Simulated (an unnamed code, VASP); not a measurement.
Two plane-wave programs on C

```
CELL_PARAMETERS angstrom
0.00000 1.96883 1.88937
1.43910 0.00000 1.88937
1.43910 1.96883 0.00000
ATOMIC_POSITIONS crystal
C 0.50000 0.50000 0.50000
C 0.75000 0.75000 0.75000
```

Change from the starting cell: strain +e along x and -e along y -0.1500, strain +e along z and -e/2 along x and y +0.0700.

Alike in both runs: task single point; functional LDA; k mesh 12 × 12 × 12; occupations gaussian, width 0.05 eV; no spin polarisation.

```csv
,VASP,unnamed code
version,VASP 6.6.1,unnamed code
potentials or method,"VASP PAW LDA potentials, release 64 (C_h)","scalar-relativistic, plane waves, PAW"
plane-wave cutoff (eV),1300,520
valence electrons in the cell,8,8
```

VASP gave:

```
gap on the k mesh at the Fermi level (eV)                     : none
pressure (GPa)                                                : 14.5
traceless stress, the component that is largest in VASP (GPa) : 126.18
```

Problem. Which values does the unnamed code return?

Solution. gap on the k mesh at the Fermi level (eV): none; pressure (GPa): 13.4; traceless stress, the component that is largest in VASP (GPa): 126.51.

The unnamed code warns that its potentials were made for another functional, while VASP's fit it. LDA's correlation is that of Perdew and Zunger in VASP and of Perdew and Wang (1992) in the unnamed code. A gap of «none» marks a metal or a gap that the smearing closes.

Cost of the runs:

|  | VASP | unnamed code |
| --- | --- | --- |
| wall time | not given | 2.1 s |
| run on | 1 core | 1 thread |
| processor | AMD EPYC 9R45 (Zen 5) | Arm Neoverse V2 |
| launch command | `mpirun -np 1 vasp_std > vasp.out` | `dft run input.yaml --threads 1 --pin off --max-ram 2048MiB --backend cpu --events-out ev --progress --plain --runs-dir out` |

Each time is that of a single run on a shared host, so it is rough. A run may also have computed things that aren't shown. The unnamed code was a development build. These times show the scale of the cost.
